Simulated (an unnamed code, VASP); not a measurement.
SnSe in VASP and in the unnamed code

POSCAR

```
SnSe
1.0
    3.5168869895      0.0000000000      0.0000000000
    0.0000000000      3.5168869895      0.0000000000
    0.0000000000      0.0000000000      3.5168869895
Sn Se
1 1
Direct
    0.0000000000      0.0000000000      0.0000000000
    0.5000000000      0.5000000000      0.5000000000
```

INCAR.step1

```
SYSTEM = SnSe
  PREC = Accurate
  ENCUT = 550
  ISMEAR = 0
  SIGMA = 0.1
  LREAL = .FALSE.
  LASPH = .TRUE.
  NELM = 120
  NBANDS = 17
  GGA = PE
  ALGO = Normal
  EDIFF = 1E-5
  LWAVE = .TRUE.
  LCHARG = .FALSE.
  GGA_COMPAT = .FALSE.
```

The input INCAR.step2:

```
SYSTEM = SnSe
  PREC = Accurate
  ENCUT = 550
  EDIFF = 1E-6
  ISMEAR = 0
  SIGMA = 0.1
  LREAL = .FALSE.
  LASPH = .TRUE.
  NELM = 120
  ALGO = Normal
  ISIF = 2
  LWAVE = .FALSE.
  LCHARG = .FALSE.
  METAGGA = R2SCAN
  LMIXTAU = .TRUE.
  NBANDS = 17
  ISTART = 1
  GGA_COMPAT = .FALSE.
```

File KPOINTS:

```
Automatic mesh
0
G
  20 20 20
  0 0 0
```

Input for the unnamed code:

```yaml
crystal:
  lattice:
    - [3.5168869895, 0.0, 0.0]
    - [0.0, 3.5168869895, 0.0]
    - [0.0, 0.0, 3.5168869895]
  atoms:
    - { symbol: Sn, position: [0.0, 0.0, 0.0] }
    - { symbol: Se, position: [0.5, 0.5, 0.5] }
scf:
  occupations: { method: gaussian, width: 0.1 }
output:
  forces: true
  stress: true
  eigenvalues: true
  write_density: true
  write_potential: true
  elf: true
  volumetric_format: npy
hamiltonian:
  xc: r2scan
basis:
  ecutwfc: 500
kpoints:
  mp_grid: { grid: [20, 20, 20] }
```

Alike in both runs: task single point; functional r2SCAN; k mesh 20 × 20 × 20; occupations gaussian, width 0.1 eV; no spin polarisation.

```csv
,VASP,unnamed code
version,VASP 6.6.1,unnamed code
potentials or method,"VASP PAW PBE potentials, release 64 (Sn_d, Se)","scalar-relativistic, plane waves, PAW"
plane-wave cutoff (eV),550,500
valence electrons in the cell,20,30
```

```tsv
	VASP	unnamed code	unnamed code less VASP
gap on the k mesh at the Fermi level (eV)	none	none	-
pressure (GPa)	8.3	8.3	-0.07
```

VASP's potentials were made for PBE, not for r2SCAN. A gap of «none» marks a metal or a gap that the smearing closes. The functional is the same, so the differences come from potentials, cutoffs and numerics. VASP's potentials hold 20 valence electrons a cell and the unnamed code's 30, so a difference there can come from the potentials and not from the codes.

How long it took:

- unnamed code: 26 s of wall time on 1 thread of an Intel Xeon at 2.3 GHz, started by `dft run input.yaml --threads 1 --pin off --max-ram 2867MiB --backend cpu --events-out ev --progress --plain --runs-dir out`.

Each run was timed once on a host shared with other jobs, which can slow it. A run may also have computed things that aren't shown. The unnamed code was a development build.
